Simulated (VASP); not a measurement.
Set up this calculation in VASP 6.6.1, as the native input.

* Task: single point
* Functional: BLYP
* Potentials or basis: VASP PAW PBE potentials, release 64 (Ni)
* Cutoff: 520 eV
* k mesh: 14 × 14 × 14
* Occupations: fermi-dirac, width 0.1 eV
* Spin: no spin polarisation
* Dipole correction: no
* Further INCAR settings: ALGO = Normal; EDIFF = 1e-06; NBANDS = 11

The structure of Ni lies in POSCAR:

```
Ni
1.0
    2.3669362900      0.0000000000      0.0000000000
    0.0000000000      2.3669362900      0.0000000000
    0.0000000000      0.0000000000      2.3669362900
Ni
1
Direct
    0.0000000000      0.0000000000      0.0000000000
```

These files were run (other wordings do the same):

INCAR

```
SYSTEM = Ni
PREC = Accurate
ENCUT = 520
EDIFF = 1E-6
ISMEAR = -1
SIGMA = 0.1
LREAL = .False.
LASPH = .True.
NELM = 80
ALGO = Normal
ISIF = 2
LWAVE = .False.
LCHARG = .True.
GGA = B5
ALDAX = 1.0
AGGAX = 1.0
AGGAC = 1.0
ALDAC = 0.0
LELF = .True.
LVHAR = .True.
NBANDS = 11
```

KPOINTS

```
Automatic mesh
0
Gamma
  14 14 14
  0 0 0
```

Potentials or basis: VASP PAW PBE potentials, release 64 (Ni).

Command:

```bash
$ cat potpaw_PBE.64/Ni/POTCAR > POTCAR
$ mpirun -np 1 vasp_std > vasp.out
```

It gave:

The pressure is 0.1 GPa and the band gap on the k mesh is zero (band 5 reaches 7.98 eV, above the bottom of band 6 at 6.75 eV).

Caveat: the PAW data sets were made with another functional, which shifts forces and pressure a little; the run has no spin polarisation.

It took 13 s on 1 thread of Intel Xeon 6975P-C, on a shared host, peak memory 0.13 GiB.
